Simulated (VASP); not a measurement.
# BeCd2S3 (P6/mmm) in VASP: notebook

The runs below take BeCd2S3 through single point, with PBE.

Everything below comes from runs of VASP 6.6.1. Logs are shortened: lines on timing, memory, paths and dates and some standing lists are left out, and cuts for length are marked.

### 1 The cell of the first run

The structure is hexagonal, space group P6/mmm (No. 191). Conventional cell: a = 4.481 Å, b = 4.481 Å, c = 9.457 Å, α = 90.00°, β = 90.00°, γ = 120.00°. Be (site symmetry 6/mmm) has 2 Cd at 2.38 Å and 6 S at 2.59 Å within 3.1 Å. Within 3.1 Å of Cd (site symmetry 6mm) lie 1 S at 2.35 Å and 1 Be at 2.38 Å. Within 3.6 Å of S (site symmetry -6m2) lie 3 Be at 2.59 Å and 3 S at 2.59 Å and 6 Cd at 3.52 Å. Within 3.1 Å of S (site symmetry 6/mmm) lie 2 Cd at 2.35 Å.

The cell was generated, and may not be a known phase.

### 2 Single point, PBE

The input, INCAR:

```
PREC     = Accurate       # precision mode
ENCUT    = 600            # plane-wave cutoff, eV
EDIFF    = 1E-6           # SCF threshold, eV
ISMEAR   = 0              # smearing method
SIGMA    = 0.15           # smearing width, eV
LREAL    = False          # projectors in reciprocal space
LASPH    = True           # aspherical terms in the spheres
NELM     = 120            # most SCF steps
ALGO     = Normal         # electronic algorithm
ISIF     = 2              # what is computed and relaxed
LWAVE    = False          # write WAVECAR
LCHARG   = False          # write CHGCAR
GGA      = PE             # functional
NBANDS   = 31             # bands
GGA_COMPAT= False
```

The input, KPOINTS:

```
Automatic mesh
0
Gamma
  3 3 2
```

The input, POSCAR:

```
BeCd2S3
1.0
    4.4811201939      0.0000000000      0.0000000000
   -2.2405600969      3.8807639253      0.0000000000
    0.0000000000      0.0000000000      9.4566725926
Be Cd S
1 2 3
Direct
    0.0000000000      0.0000000000      0.5000000000
    0.0000000000      0.0000000000      0.2480439895
    0.0000000000      0.0000000000      0.7519560105
    0.3333333333      0.6666666667      0.5000000000
    0.6666666667      0.3333333333      0.5000000000
    0.0000000000      0.0000000000      0.0000000000
```

Potentials or basis: VASP PAW PBE potentials, release 64 (Be, Cd, S).

On the command line:

```sh
$ cat potpaw_PBE.64/Be/POTCAR potpaw_PBE.64/Cd/POTCAR potpaw_PBE.64/S/POTCAR > POTCAR
$ mpirun -np 1 vasp_std > vasp.out
```

OUTCAR:

```text
PREC = Accurate
   ENCUT = 600
   EDIFF = 1E-6
   ISMEAR = 0
   LREAL = False
   LASPH = True
   NELM = 120
   ISIF = 2
   GGA = PE

 ion  position               nearest neighbor table
   1  0.000  0.000  0.500-   2 2.38   3 2.38   4 2.59   5 2.59   4 2.59   5 2.59   5 2.59   4 2.59

   2  0.000  0.000  0.248-   6 2.35   1 2.38
   3  0.000  0.000  0.752-   6 2.35   1 2.38
   4  0.333  0.667  0.500-   1 2.59   5 2.59   5 2.59   1 2.59   1 2.59   5 2.59
   5  0.667  0.333  0.500-   1 2.59   4 2.59   4 2.59   1 2.59   1 2.59   4 2.59
   6  0.000  0.000  0.000-   2 2.35   3 2.35

  LATTYP: Found a hexagonal cell.
 ALAT       =     4.4811201939
 C/A-ratio  =     2.1103367425

  Lattice vectors:

 A1 = (   4.4811201939,   0.0000000000,   0.0000000000)
 A2 = (  -2.2405600969,   3.8807639253,   0.0000000000)
 A3 = (   0.0000000000,   0.0000000000,   9.4566725926)

Analysis of symmetry for initial positions (statically):
=====================================================================
 Subroutine PRICEL returns:
 Original cell was already a primitive cell.

 Routine SETGRP: Setting up the symmetry group for a
 hexagonal supercell.

 Subroutine GETGRP returns: Found 24 space group operations
 (whereof 24 operations were pure point group operations)
 out of a pool of 24 trial point group operations.

The static configuration has the point symmetry D_6h.

Analysis of symmetry for dynamics (positions and initial velocities):
=====================================================================
 Subroutine PRICEL returns:
 Original cell was already a primitive cell.

 Routine SETGRP: Setting up the symmetry group for a
 hexagonal supercell.

 Subroutine GETGRP returns: Found 24 space group operations
 (whereof 24 operations were pure point group operations)
 out of a pool of 24 trial point group operations.

The dynamic configuration has the point symmetry D_6h.

 Subroutine INISYM returns: Found 24 space group operations
 (whereof 24 operations are pure point group operations),
 and found     1 'primitive' translations

----------------------------------------------------------------------------------------

                                     Primitive cell

  volume of cell :     164.4531

  direct lattice vectors                    reciprocal lattice vectors
     4.481120194  0.000000000  0.000000000     0.223158486  0.128840612  0.000000000
    -2.240560097  3.880763925  0.000000000     0.000000000  0.257681224  0.000000000
     0.000000000  0.000000000  9.456672593     0.000000000  0.000000000  0.105745440

  length of vectors
     4.481120194  4.481120194  9.456672593     0.257681224  0.257681224  0.105745440

  position of ions in fractional coordinates (direct lattice)
     0.000000000  0.000000000  0.500000000
     0.000000000  0.000000000  0.248043989
     0.000000000  0.000000000  0.751956011
     0.333333333  0.666666667  0.500000000
     0.666666667  0.333333333  0.500000000
     0.000000000  0.000000000  0.000000000

  ion indices of the primitive-cell ions
   primitive index   ion index
                 1           1
                 2           2
                 3           3
                 4           4
                 5           5
                 6           6

----------------------------------------------------------------------------------------

 KPOINTS: Automatic mesh

Automatic generation of k-mesh.
 Grid dimensions read from file:
 generate k-points for:    3    3    2

 Generating k-lattice:

  Cartesian coordinates                     Fractional coordinates (reciprocal lattice)
     0.074386162  0.042946871  0.000000000     0.333333333  0.000000000  0.000000000
     0.000000000  0.085893741  0.000000000     0.000000000  0.333333333  0.000000000
     0.000000000  0.000000000  0.052872720     0.000000000  0.000000000  0.500000000

  Length of vectors
     0.085893741  0.085893741  0.052872720

  Shift w.r.t. Gamma in fractional coordinates (k-lattice)
     0.000000000  0.000000000  0.000000000

 Subroutine IBZKPT returns following result:
 ===========================================

 Found      6 irreducible k-points:

 Following reciprocal coordinates:
            Coordinates               Weight
  0.000000  0.000000  0.000000      1.000000
  0.333333 -0.000000  0.000000      6.000000
  0.333333  0.333333  0.000000      2.000000
  0.000000  0.000000  0.500000      1.000000
  0.333333 -0.000000  0.500000      6.000000
  0.333333  0.333333  0.500000      2.000000
   k-points           NKPTS =      6   k-points in BZ     NKDIM =      6   number of bands    NBANDS=     31
   number of dos      NEDOS =    301   number of ions     NIONS =      6
   total plane-waves  NPLWV = 103680
   dimension x,y,z NGX =    36 NGY =   36 NGZ =   80
   dimension x,y,z NGXF=    72 NGYF=   72 NGZF=  160
   ions per type =               1   2   3
   NGX,Y,Z   is equivalent  to a cutoff of  13.36, 13.36, 14.06 a.u.
   NGXF,Y,Z  is equivalent  to a cutoff of  26.71, 26.71, 28.13 a.u.
 SYSTEM =  unknown system
   PREC   = accura    normal or accurate (medium, high low for compatibility)
   ISTART =      0    job   : 0-new  1-cont  2-samecut
   ICHARG =      2    charge: 1-file 2-atom 10-const
   ISPIN  =      1    spin polarized calculation?
   LNONCOLLINEAR =      F non collinear calculations
   LSORBIT =      F    spin-orbit coupling
   LASPH  =      T    aspherical Exc in radial PAW
   ENCUT  =  600.0 eV  44.10 Ry    6.64 a.u.   8.95  8.95 18.89*2*pi/ulx,y,z
   NELM   =    120;   NELMIN=  2; NELMDL= -5     # of ELM steps
   EDIFF  = 0.1E-05   stopping-criterion for ELM
   LREAL  =      F    real-space projection
   EDIFFG = 0.1E-04   stopping-criterion for IOM
   NSW    =      0    number of steps for IOM
   IBRION =     -1    ionic relax: 0-MD 1-quasi-New 2-CG
   NFREE  =      0    steps in history (QN), initial steepest desc. (CG)
   ISIF   =      2    stress and relaxation
   ISYM   =      2    0-nonsym 1-usesym 2-fastsym
   POTIM  = 0.5000    time-step for ionic-motion
   TEBEG  =    0.0;   TEEND  =   0.0 temperature during run
   PSTRESS=    0.0 pullay stress
   NELECT =      44.0000    total number of electrons
   NUPDOWN=      -1.0000    fix difference up-down
   EMIN   =  10.00;   EMAX   =-10.00  energy-range for DOS
   EFERMI =   0.00;   METHOD = LEGACY
   ISMEAR =     0;   SIGMA  =   0.15  broadening in eV -4-tet -1-fermi 0-gaus
   EFERMI_NEDOS =   21; number of points for ismear=-14 and -15
   IALGO  =     38    algorithm
   IMIX   =      4    mixing-type and parameters
     AMIX     =   0.40;   BMIX     =  1.00
     AMIX_MAG =   1.60;   BMIX_MAG =  1.00
  volume/ion in A,a.u.               =      27.41       184.96
  Fermi-wavevector in a.u.,A,eV,Ry     =   1.054901  1.993474 15.140780  1.112816
  Thomas-Fermi vector in A             =   2.190079
   LORBIT       =      0    0 simple, 1 ext, 2 COOP (PROOUT), +10 PAW based schemes
   GGA     = PE    functional components
   LHFCALC =     F    Hartree Fock is set to
   AEXX    =    0.0000 exact exchange contribution
   IVDW    =     0    specifies the selected vdW correction
   LEPSILON=     F    determine dielectric tensor
   LRPA    =     F    only Hartree local field effects (RPA)
 non-spin polarized calculation
 Gauss-broadening in eV      SIGMA  =   0.15
  energy-cutoff  :      600.00
  volume of cell :      164.45
 maximum number of plane-waves:      5520
 NGX is ok and might be reduce to    36

 number of electron      43.9999991 magnetization

 Free energy of the ion-electron system (eV)
  ---------------------------------------------------
  ext. energy  EPLUGINS =         0.00000000
  ---------------------------------------------------
  free energy    TOTEN  =       -14.45690819 eV

  energy without entropy =      -14.40166607  energy(sigma->0) =      -14.42928713

 E-fermi :   0.8696     XC(G=0):  -8.1444

 val. band max:        0.8074568914   @ k =   0.0000   0.0000   0.0000
 cond. band min:       0.9771813984   @ k =   0.0000   0.0000   0.5000
 fundamental gap:      0.1697245070
 Fermi energy:         0.8696390551

 k-point     1 :       0.0000    0.0000    0.0000
  band No.  band energies     occupation
      1     -13.9407      2.00000
      2     -10.8056      2.00000
      3      -9.2209      2.00000
      4      -7.8901      2.00000
      5      -7.2989      2.00000
      6      -7.2989      2.00000
[... 23 lines left out ...]
     30       8.0534      0.00000
     31       8.0535      0.00000

 k-point     2 :       0.3333   -0.0000    0.0000
  band No.  band energies     occupation
      1     -13.2537      2.00000
      2     -10.8161      2.00000
      3     -10.7236      2.00000
      4      -7.8816      2.00000
      5      -7.3356      2.00000
      6      -7.2834      2.00000
[... 23 lines left out ...]
     30       6.3948      0.00000
     31       7.9409      0.00000

 k-point     3 :       0.3333    0.3333    0.0000
  band No.  band energies     occupation
      1     -12.1667      2.00000
      2     -12.1667      2.00000
      3     -10.7237      2.00000
      4      -7.8773      2.00000
      5      -7.2763      2.00000
      6      -7.2763      2.00000
[... 23 lines left out ...]
     30       7.6485      0.00000
     31       7.6485      0.00000

 k-point     4 :       0.0000    0.0000    0.5000
  band No.  band energies     occupation
      1     -13.9401      2.00000
      2     -10.8134      2.00000
      3      -9.2209      2.00000
      4      -7.8688      2.00000
      5      -7.2659      2.00000
      6      -7.2659      2.00000
[... 23 lines left out ...]
     30       7.2648      0.00000
     31       7.3747      0.00000

 k-point     5 :       0.3333   -0.0000    0.5000
  band No.  band energies     occupation
      1     -13.2531      2.00000
      2     -10.7923      2.00000
      3     -10.7511      2.00000
      4      -7.8979      2.00000
      5      -7.3068      2.00000
      6      -7.3030      2.00000
[... 23 lines left out ...]
     30       6.3152      0.00000
     31       6.5440      0.00000

 k-point     6 :       0.3333    0.3333    0.5000
  band No.  band energies     occupation
      1     -12.1667      2.00000
      2     -12.1667      2.00000
      3     -10.7196      2.00000
      4      -7.9837      2.00000
      5      -7.3007      2.00000
      6      -7.3007      2.00000
[... 23 lines left out ...]
     30       5.7292      0.00000
     31       7.6607      0.00000

------------------------ aborting loop because EDIFF is reached ----------------------------------------

  FORCE on cell =-STRESS in cart. coord.  units (eV):
  Direction    XX          YY          ZZ          XY          YZ          ZX
  --------------------------------------------------------------------------------------
  -------------------------------------------------------------------------------------
  Total        0.0583756      0.0583756      0.3635683      0.0000000      0.0000000      0.0000000
  in kB        0.5687213      0.5687213      3.5420478      0.0000000      0.0000000      0.0000000
  external PRESSURE =       1.5598301 kB  Pullay stress =       0.0000000 kB

 VOLUME and BASIS-vectors are now :
 -----------------------------------------------------------------------------
  energy-cutoff  :      600.00
  volume of cell :      164.45
      direct lattice vectors                 reciprocal lattice vectors
     4.481120194  0.000000000  0.000000000     0.223158486  0.128840612  0.000000000
    -2.240560097  3.880763925  0.000000000     0.000000000  0.257681224  0.000000000
     0.000000000  0.000000000  9.456672593     0.000000000  0.000000000  0.105745440

 POSITION                                       TOTAL-FORCE (eV/Angst)
 -----------------------------------------------------------------------------------
      0.00000      0.00000      4.72834        -0.000000      0.000000      0.000000
      0.00000      0.00000      2.34567        -0.000000      0.000000      0.083116
      0.00000      0.00000      7.11100        -0.000000     -0.000000     -0.083116
     -0.00000      2.58718      4.72834         0.000000     -0.000000      0.000000
      2.24056      1.29359      4.72834        -0.000000      0.000000      0.000000
      0.00000      0.00000      0.00000        -0.000000      0.000000      0.000000
 -----------------------------------------------------------------------------------
    total drift:                                0.000000     -0.000000     -0.000000

  FREE ENERGIE OF THE ION-ELECTRON SYSTEM (eV)
  ---------------------------------------------------
  free  energy   TOTEN  =       -14.4569081949 eV

  energy  without entropy=      -14.4016660739  energy(sigma->0) =      -14.42928713
```

Run time: 1.9 min. Hardware: 1 thread of Intel Xeon 8259CL, shared host; peak memory 0.32 GiB.

What came out:

```
Free energy            : -14.4569 eV
Pressure               : 0.2 GPa
Largest force          : 0.083 eV/Å
Band gap on the k mesh : zero (bands 22 and 23 overlap by 0.83 eV)
```

Forces on the atoms (eV/Å):
```
Be   0.000  0.000  0.000
Cd   0.000  0.000  0.083
Cd   0.000  0.000 -0.083
S    0.000  0.000  0.000
S    0.000  0.000  0.000
S    0.000  0.000  0.000
```

Levels at points of the mesh, in eV from the Fermi level:
```
           k point  band 20  band 21  band 22  band 23  band 24  band 25  band 26  band 27
(0.00, 0.00, 0.00)    -2.27    -0.17    -0.06    -0.06     1.19     1.78     5.62     5.62
(0.00, 0.00, 0.50)    -1.18    -0.17    -0.10    -0.10     0.11     3.26     3.78     6.38
```

Caveat: the k points lie up to 0.54 Å⁻¹ apart, too coarse for converged energies and pressures of a metal.

(Continued in part 2 of 2.)

The gap in the log of VASP goes by the Fermi energy; the results here count the filled bands.